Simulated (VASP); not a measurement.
Here is a VASP 6.6.1 calculation.

Contents of INCAR:

```
SYSTEM = Eu
PREC = Accurate ; ENCUT = 520
EDIFF = 1E-7 ; ISMEAR = -1
SIGMA = 0.05 ; LREAL = .False.
LASPH = .True. ; NELM = 150
ALGO = Normal ; ISIF = 2
LWAVE = .False. ; LCHARG = .False.
ISPIN = 2 ; MAGMOM = 7
LORBIT = 11 ; LMAXMIX = 6
GGA = PE ; NBANDS = 18
```

The input KPOINTS:

```
Automatic mesh
0
Gamma
  14 14 14
  0 0 0
```

The input POSCAR:

```
Eu
1.0
   -2.2065761641      2.2065761641      2.2065761641
    2.2065761641     -2.2065761641      2.2065761641
    2.2065761641      2.2065761641     -2.2065761641
Eu
1
Direct
    0.0000000000      0.0000000000      0.0000000000
```

Potentials or basis: VASP PAW PBE potentials, release 64 (Eu).

Command:

```console
$ cat potpaw_PBE.64/Eu/POTCAR > POTCAR
$ mpirun -np 1 vasp_std > vasp.out
```

**Question.** Predict the pressure.

**Answer.** -0.5 GPa.

**Question.** Estimate the site moments.

**Answer.** Eu +6.67 μB.

 The state reached can hang on the start; a lower one may exist.

Cost: the PBE single point behind this took 2.3 min of wall time on one MPI rank of AMD EPYC 9R45 (Zen 5). The host was shared, so the time is rough.
